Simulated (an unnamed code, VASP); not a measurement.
Sb: VASP beside the unnamed code

File INCAR:

```
SYSTEM = Sb
ALGO = Normal
DIPOL = 0.5 0.5 0.388
EDIFF = 1E-6
ENCUT = 400
GGA = PE
GGA_COMPAT = .FALSE.
IDIPOL = 3
ISIF = 2
ISMEAR = 0
IVDW = 12
LASPH = .TRUE.
LCHARG = .FALSE.
LDIPOL = .TRUE.
LREAL = .FALSE.
LWAVE = .FALSE.
NBANDS = 38
NELM = 120
NELMDL = -8
PREC = Accurate
SIGMA = 0.05
```

KPOINTS

```
k-points
0
G
  9 9 1
  0 0 0
```

The input POSCAR:

```
Sb
1.0
    4.0686848921      0.0000000000      0.0000000000
   -2.0343424461      3.5235844766      0.0000000000
    0.0000000000      0.0000000000     20.8000277116
Sb
4
Direct
    0.3333333333      0.6666666667      0.2956733491
    0.6666666667      0.3333333333      0.2163458656
    0.0000000000      1.6666666667      0.5600967399
    0.3333333333      1.3333333333      0.4807692564
```

Input for the unnamed code:

```yaml
crystal:
  lattice:
    - [4.0686848921, 0.0, 0.0]
    - [-2.0343424461, 3.5235844766, 0.0]
    - [0.0, 0.0, 20.8000277116]
  atoms:
    - { symbol: Sb, position: [0.3333333333, 0.6666666667, 0.2956733491] }
    - { symbol: Sb, position: [0.6666666667, 0.3333333333, 0.2163458656] }
    - { symbol: Sb, position: [0.0, 1.6666666667, 0.5600967399] }
    - { symbol: Sb, position: [0.3333333333, 1.3333333333, 0.4807692564] }
basis:
  ecutwfc: 420
kpoints:
  mp_grid: { grid: [9, 9, 1] }
hamiltonian:
  xc: pbe
  dispersion: d3bj
scf:
  occupations: { method: gaussian, width: 0.05 }
output:
  forces: true
  eigenvalues: true
efield:
  axis: 3
  dipole_correction: true
  ramp_width: 0.04
```

Alike in both runs: task single point; functional PBE; dispersion D3(BJ); k mesh 9 × 9 × 1; occupations gaussian, width 0.05 eV; no spin polarisation.

```csv
,VASP,unnamed code
version,VASP 6.6.1,unnamed code
potentials or method,"VASP PAW PBE potentials, release 64 (Sb_d_GW)","scalar-relativistic, plane waves, PAW"
plane-wave cutoff (eV),400,420
valence electrons in the cell,60,60
```

```tsv
	VASP	unnamed code	unnamed code less VASP
gap on the k mesh at the Fermi level (eV)	0.87	0.87	-0.002
least direct gap on the mesh (eV)	1.46	1.46	-0.001
rms of the force components (eV/Å)	0.033	0.033	+0.0002
```

Atom by atom the forces differ by 0.001 eV/Å (rms over components).

Spin-orbit coupling is off throughout.

Time and hardware:

- unnamed code: 24 s of wall time on 1 thread of an Intel Xeon 6975P-C (Granite Rapids), started by `dft run input.yaml --threads 1 --pin off --max-ram 3072MiB --backend cpu --events-out ev --progress --plain --runs-dir out`.

Each run was timed once on a shared host, so it is rough. A run may also have computed things that aren't shown. The unnamed code was a development build. These times show the scale of the cost.
